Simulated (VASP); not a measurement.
# MoSeS in VASP: single point with PBEsol+D3(BJ)

Aim: the single point of MoSeS with PBEsol+D3(BJ).

All numbers are computed with VASP 6.6.1; they aren't measurements. Logs are shortened: lines on timing, memory, paths and dates and some standing lists are left out, and cuts for length are marked.

## 1. The cell of the first run

The cell holds a slab with vacuum, 3 atoms: a = 3.178 Å, b = 3.178 Å, c = 24.600 Å, α = 90.00°, β = 90.00°, γ = 120.00°.

## 2. Single point, PBEsol+D3(BJ)

Contents of INCAR:

```
  ALGO = Normal
  DIPOL = 0.5 0.5 0.375
  EDIFF = 1E-6
  ENCUT = 400
  GGA = PS
  GGA_COMPAT = F
  IDIPOL = 3
  ISIF = 2
  ISMEAR = 0
  IVDW = 12
  LASPH = T
  LCHARG = F
  LDIPOL = T
  LREAL = F
  LWAVE = F
  NBANDS = 20
  NELM = 120
  NELMDL = -8
  PREC = Accurate
  SIGMA = 0.04
```

Contents of KPOINTS:

```
k-points
0
Gamma
  12 12 1
```

Contents of POSCAR:

```
MoSeS
1.0
    3.1784752149      0.0000000000      0.0000000000
   -1.5892376075      2.7526402814      0.0000000000
    0.0000000000      0.0000000000     24.6000000000
S Mo Se
1 1 1
Direct
    0.6666666667      0.3333333333      0.3109783221
    0.3333333333      0.6666666667      0.3731956524
    0.6666666667      0.3333333333      0.4421950228
```

Potentials or basis: VASP PAW PBE potentials, release 64 (S, Mo_sv, Se).

The run is started by

```
> cat potpaw_PBE.64/S/POTCAR potpaw_PBE.64/Mo_sv/POTCAR potpaw_PBE.64/Se/POTCAR > POTCAR
> mpirun -np 1 vasp_std > vasp.out
```

OUTCAR:

```text
EDIFF = 1E-6
   ENCUT = 400
   GGA = PS
   ISIF = 2
   ISMEAR = 0
   IVDW = 12
   LASPH = T
   LREAL = F
   NELM = 120
   NELMDL = -8
   PREC = Accurate
 IVDW          = 12

 ion  position               nearest neighbor table
   1  0.667  0.333  0.311-   2 2.39   2 2.39   2 2.39
   2  0.333  0.667  0.373-   1 2.39   1 2.39   1 2.39   3 2.50   3 2.50   3 2.50
   3  0.667  0.333  0.442-   2 2.50   2 2.50   2 2.50

  LATTYP: Found a hexagonal cell.
 ALAT       =     3.1784752149
 C/A-ratio  =     7.7395601151

  Lattice vectors:

 A1 = (   3.1784752149,   0.0000000000,   0.0000000000)
 A2 = (  -1.5892376075,   2.7526402814,   0.0000000000)
 A3 = (   0.0000000000,   0.0000000000,  24.6000000000)

Analysis of symmetry for initial positions (statically):
=====================================================================
 Subroutine PRICEL returns:
 Original cell was already a primitive cell.

 Routine SETGRP: Setting up the symmetry group for a
 hexagonal supercell.

 Subroutine GETGRP returns: Found  6 space group operations
 (whereof  6 operations were pure point group operations)
 out of a pool of 24 trial point group operations.

The static configuration has the point symmetry C_3v.

Analysis of symmetry for dynamics (positions and initial velocities):
=====================================================================
 Subroutine PRICEL returns:
 Original cell was already a primitive cell.

 Routine SETGRP: Setting up the symmetry group for a
 hexagonal supercell.

 Subroutine GETGRP returns: Found  6 space group operations
 (whereof  6 operations were pure point group operations)
 out of a pool of 24 trial point group operations.

The dynamic configuration has the point symmetry C_3v.

 Subroutine INISYM returns: Found  6 space group operations
 (whereof  6 operations are pure point group operations),
 and found     1 'primitive' translations

----------------------------------------------------------------------------------------

                                     Primitive cell

  volume of cell :     215.2303

  direct lattice vectors                    reciprocal lattice vectors
     3.178475215  0.000000000  0.000000000     0.314616265  0.181643785  0.000000000
    -1.589237608  2.752640281  0.000000000     0.000000000  0.363287570  0.000000000
     0.000000000  0.000000000 24.600000000     0.000000000  0.000000000  0.040650407

  length of vectors
     3.178475215  3.178475215 24.600000000     0.363287570  0.363287570  0.040650407

  position of ions in fractional coordinates (direct lattice)
     0.666666667  0.333333333  0.310978322
     0.333333333  0.666666667  0.373195652
     0.666666667  0.333333333  0.442195023

  ion indices of the primitive-cell ions
   primitive index   ion index
                 1           1
                 2           2
                 3           3

----------------------------------------------------------------------------------------

 KPOINTS: k-points

Automatic generation of k-mesh.
 Grid dimensions read from file:
 generate k-points for:   12   12    1

 Generating k-lattice:

  Cartesian coordinates                     Fractional coordinates (reciprocal lattice)
     0.026218022  0.015136982  0.000000000     0.083333333  0.000000000  0.000000000
     0.000000000  0.030273964  0.000000000     0.000000000  0.083333333  0.000000000
     0.000000000  0.000000000  0.040650407     0.000000000  0.000000000  1.000000000

  Length of vectors
     0.030273964  0.030273964  0.040650407

  Shift w.r.t. Gamma in fractional coordinates (k-lattice)
     0.000000000  0.000000000  0.000000000

 Subroutine IBZKPT returns following result:
 ===========================================

 Found     19 irreducible k-points:

 Following reciprocal coordinates:
            Coordinates               Weight
  0.000000  0.000000  0.000000      1.000000
  0.083333  0.000000  0.000000      6.000000
  0.166667 -0.000000  0.000000      6.000000
  0.250000  0.000000  0.000000      6.000000
  0.333333  0.000000  0.000000      6.000000
  0.416667  0.000000  0.000000      6.000000
[... 11 lines left out ...]
  0.333333  0.250000  0.000000     12.000000
  0.333333  0.333333  0.000000      2.000000
   k-points           NKPTS =     19   k-points in BZ     NKDIM =     19   number of bands    NBANDS=     20
   number of dos      NEDOS =    301   number of ions     NIONS =      3
   total plane-waves  NPLWV =  92160
   dimension x,y,z NGX =    24 NGY =   24 NGZ =  160
   dimension x,y,z NGXF=    48 NGYF=   48 NGZF=  320
   ions per type =               1   1   1
   NGX,Y,Z   is equivalent  to a cutoff of  12.55, 12.55, 10.81 a.u.
   NGXF,Y,Z  is equivalent  to a cutoff of  25.11, 25.11, 21.63 a.u.
 SYSTEM =  unknown system
   PREC   = accura    normal or accurate (medium, high low for compatibility)
   ISTART =      0    job   : 0-new  1-cont  2-samecut
   ICHARG =      2    charge: 1-file 2-atom 10-const
   ISPIN  =      1    spin polarized calculation?
   LNONCOLLINEAR =      F non collinear calculations
   LSORBIT =      F    spin-orbit coupling
   LASPH  =      T    aspherical Exc in radial PAW
   ENCUT  =  400.0 eV  29.40 Ry    5.42 a.u.   5.18  5.18 40.12*2*pi/ulx,y,z
   NELM   =    120;   NELMIN=  2; NELMDL= -8     # of ELM steps
   EDIFF  = 0.1E-05   stopping-criterion for ELM
   LREAL  =      F    real-space projection
   EDIFFG = 0.1E-04   stopping-criterion for IOM
   NSW    =      0    number of steps for IOM
   IBRION =     -1    ionic relax: 0-MD 1-quasi-New 2-CG
   NFREE  =      0    steps in history (QN), initial steepest desc. (CG)
   ISIF   =      2    stress and relaxation
   ISYM   =      2    0-nonsym 1-usesym 2-fastsym
   POTIM  = 0.5000    time-step for ionic-motion
   TEBEG  =    0.0;   TEEND  =   0.0 temperature during run
   PSTRESS=    0.0 pullay stress
   NELECT =      26.0000    total number of electrons
   NUPDOWN=      -1.0000    fix difference up-down
   EMIN   =  10.00;   EMAX   =-10.00  energy-range for DOS
   EFERMI =   0.00;   METHOD = LEGACY
   ISMEAR =     0;   SIGMA  =   0.04  broadening in eV -4-tet -1-fermi 0-gaus
   EFERMI_NEDOS =   21; number of points for ismear=-14 and -15
   IALGO  =     38    algorithm
   IMIX   =      4    mixing-type and parameters
     AMIX     =   0.40;   BMIX     =  1.00
     AMIX_MAG =   1.60;   BMIX_MAG =  1.00
  volume/ion in A,a.u.               =      71.74       484.15
  Fermi-wavevector in a.u.,A,eV,Ry     =   0.809279  1.529315  8.910893  0.654932
  Thomas-Fermi vector in A             =   1.918240
   LORBIT       =      0    0 simple, 1 ext, 2 COOP (PROOUT), +10 PAW based schemes
   GGA     = PS    functional components
   LHFCALC =     F    Hartree Fock is set to
   AEXX    =    0.0000 exact exchange contribution
   IVDW    =    12    specifies the selected vdW correction
   LEPSILON=     F    determine dielectric tensor
   LRPA    =     F    only Hartree local field effects (RPA)
 non-spin polarized calculation
 Gauss-broadening in eV      SIGMA  =   0.04
  energy-cutoff  :      400.00
  volume of cell :      215.23
 maximum number of plane-waves:      3933
 NGX is ok and might be reduce to    24
   NGX = 11   NGY = 11   NGZ = 81

 dipolmoment           0.000000      0.000000      0.000020 electrons x Angstroem

 number of electron      25.9999998 magnetization

 dipolmoment           0.000000      0.000000     -0.033975 electrons x Angstroem

 Free energy of the ion-electron system (eV)
  ---------------------------------------------------
  ext. energy  EPLUGINS =         0.00000000
  ---------------------------------------------------
  free energy    TOTEN  =       -22.47294907 eV

  energy without entropy =      -22.47294907  energy(sigma->0) =      -22.47294907

 E-fermi :  -2.3006     XC(G=0):  -3.2443

 val. band max:       -2.4830352482   @ k =   0.3333   0.3333   0.0000
 cond. band min:      -0.7434050406   @ k =   0.1667   0.1667   0.0000
 fundamental gap:      1.7396302076
 Fermi energy:        -2.3005614895

 k-point     1 :       0.0000    0.0000    0.0000
  band No.  band energies     occupation
      1     -63.1193      2.00000
      2     -37.3572      2.00000
      3     -37.0855      2.00000
      4     -37.0855      2.00000
      5     -16.9495      2.00000
      6     -15.5603      2.00000
[... 12 lines left out ...]
     19       3.1610      0.00000
     20       3.2019      0.00000

 k-point     2 :       0.0833    0.0000    0.0000
  band No.  band energies     occupation
      1     -63.1167      2.00000
      2     -37.3518      2.00000
      3     -37.1119      2.00000
      4     -37.0915      2.00000
      5     -16.8417      2.00000
      6     -15.5067      2.00000
[... 12 lines left out ...]
     19       3.3128      0.00000
     20       3.3674      0.00000

 k-point     3 :       0.1667   -0.0000    0.0000
  band No.  band energies     occupation
      1     -63.1095      2.00000
      2     -37.3371      2.00000
      3     -37.1837      2.00000
      4     -37.1078      2.00000
      5     -16.5330      2.00000
      6     -15.3539      2.00000
[... 12 lines left out ...]
     19       3.7173      0.00000
     20       3.7865      0.00000

 k-point     4 :       0.2500    0.0000    0.0000
  band No.  band energies     occupation
      1     -63.0997      2.00000
      2     -37.3169      2.00000
      3     -37.2806      2.00000
      4     -37.1301      2.00000
      5     -16.0694      2.00000
      6     -15.1276      2.00000
[... 12 lines left out ...]
     19       4.3236      0.00000
     20       4.4401      0.00000

 k-point     5 :       0.3333    0.0000    0.0000
  band No.  band energies     occupation
      1     -63.0900      2.00000
      2     -37.3760      2.00000
      3     -37.2967      2.00000
      4     -37.1523      2.00000
      5     -15.5380      2.00000
      6     -14.8741      2.00000
[... 12 lines left out ...]
     19       4.9527      0.00000
     20       5.2204      0.00000

 k-point     6 :       0.4167    0.0000    0.0000
  band No.  band energies     occupation
      1     -63.0828      2.00000
      2     -37.4448      2.00000
      3     -37.2818      2.00000
      4     -37.1685      2.00000
      5     -15.0875      2.00000
      6     -14.6605      2.00000
[... 12 lines left out ...]
     19       5.0075      0.00000
     20       5.2303      0.00000

 k-point     7 :       0.5000    0.0000    0.0000
  band No.  band energies     occupation
      1     -63.0801      2.00000
      2     -37.4697      2.00000
      3     -37.2764      2.00000
      4     -37.1744      2.00000
      5     -14.9076      2.00000
      6     -14.5704      2.00000
[... 12 lines left out ...]
     19       5.2170      0.00000
     20       5.5080      0.00000
[... 162 lines left out ...]
 k-point    15 :       0.3333    0.1667    0.0000
  band No.  band energies     occupation
      1     -63.0802      2.00000
      2     -37.4219      2.00000
      3     -37.2764      2.00000
      4     -37.2242      2.00000
      5     -14.9327      2.00000
      6     -14.5641      2.00000
[... 12 lines left out ...]
     19       5.6766      0.00000
     20       6.2294      0.00000

 k-point    16 :       0.4167    0.1667    0.0000
  band No.  band energies     occupation
      1     -63.0779      2.00000
      2     -37.4384      2.00000
      3     -37.2718      2.00000
      4     -37.2346      2.00000
      5     -14.7767      2.00000
      6     -14.4785      2.00000
[... 12 lines left out ...]
     19       6.2104      0.00000
     20       6.7040      0.00000

 k-point    17 :       0.2500    0.2500    0.0000
  band No.  band energies     occupation
      1     -63.0802      2.00000
      2     -37.3992      2.00000
      3     -37.2764      2.00000
      4     -37.2475      2.00000
      5     -14.9411      2.00000
      6     -14.5617      2.00000
[... 12 lines left out ...]
     19       5.6560      0.00000
     20       6.0311      0.00000

 k-point    18 :       0.3333    0.2500    0.0000
  band No.  band energies     occupation
      1     -63.0766      2.00000
      2     -37.4039      2.00000
      3     -37.2859      2.00000
      4     -37.2690      2.00000
      5     -14.7007      2.00000
      6     -14.4230      2.00000
[... 12 lines left out ...]
     19       5.5116      0.00000
     20       6.6088      0.00000

 k-point    19 :       0.3333    0.3333    0.0000
  band No.  band energies     occupation
      1     -63.0753      2.00000
      2     -37.3750      2.00000
      3     -37.3306      2.00000
      4     -37.2663      2.00000
      5     -14.6159      2.00000
      6     -14.3654      2.00000
[... 12 lines left out ...]
     19       4.7103      0.00000
     20       6.9820      0.00000

------------------------ aborting loop because EDIFF is reached ----------------------------------------

 vacuum level on the upper side and lower side of the slab       (xc-potential included)        -0.351         0.335

 Edisp (eV)   -0.81022

 E8    (eV) :    -0.5426

  FORCE on cell =-STRESS in cart. coord.  units (eV):
  Direction    XX          YY          ZZ          XY          YZ          ZX
  --------------------------------------------------------------------------------------
  -------------------------------------------------------------------------------------
  Total      -0.06051    -0.06051     0.14037     0.00000    -0.00000     0.00000
  in kB      -0.45045    -0.45045     1.04491     0.00000    -0.00000     0.00000
  external pressure =        0.05 kB  Pullay stress =        0.00 kB

 VOLUME and BASIS-vectors are now :
 -----------------------------------------------------------------------------
  energy-cutoff  :      400.00
  volume of cell :      215.23
      direct lattice vectors                 reciprocal lattice vectors
     3.178475215  0.000000000  0.000000000     0.314616265  0.181643785  0.000000000
    -1.589237608  2.752640281  0.000000000     0.000000000  0.363287570  0.000000000
     0.000000000  0.000000000 24.600000000     0.000000000  0.000000000  0.040650407

 POSITION                                       TOTAL-FORCE (eV/Angst)
 -----------------------------------------------------------------------------------
      1.58924      0.91755      7.65007         0.000000     -0.000000     -0.009523
     -0.00000      1.83509      9.18061        -0.000000     -0.000000     -0.133641
      1.58924      0.91755     10.87800        -0.000000      0.000000      0.143163
 -----------------------------------------------------------------------------------
    total drift:                                0.000000     -0.000000      0.000029

  FREE ENERGIE OF THE ION-ELECTRON SYSTEM (eV)
  ---------------------------------------------------
  free  energy   TOTEN  =       -23.2831697258 eV

  energy  without entropy=      -23.2831697258  energy(sigma->0) =      -23.28316973

 vacuum level on the upper side and lower side of the slab         2.800         3.503
```

Wall time 89 s (1 thread of Intel Xeon (Emerald Rapids), shared host); peak memory 0.3 GiB.

Results:

```yaml
Free_energy: -23.2832 eV
Largest_force: 0.143 eV/Å
Band_gap_on_the_k_mesh: 1.74 eV (least direct gap 1.78 eV)
Dispersion_energy_per_atom: -0.270 eV
```

Forces in eV/Å, atoms in the order of the input:
```
S    0.000  0.000 -0.010
Mo   0.000  0.000 -0.134
Se   0.000  0.000  0.143
```

Caveat: the PAW data sets were made with another functional, which shifts forces and pressure a little.
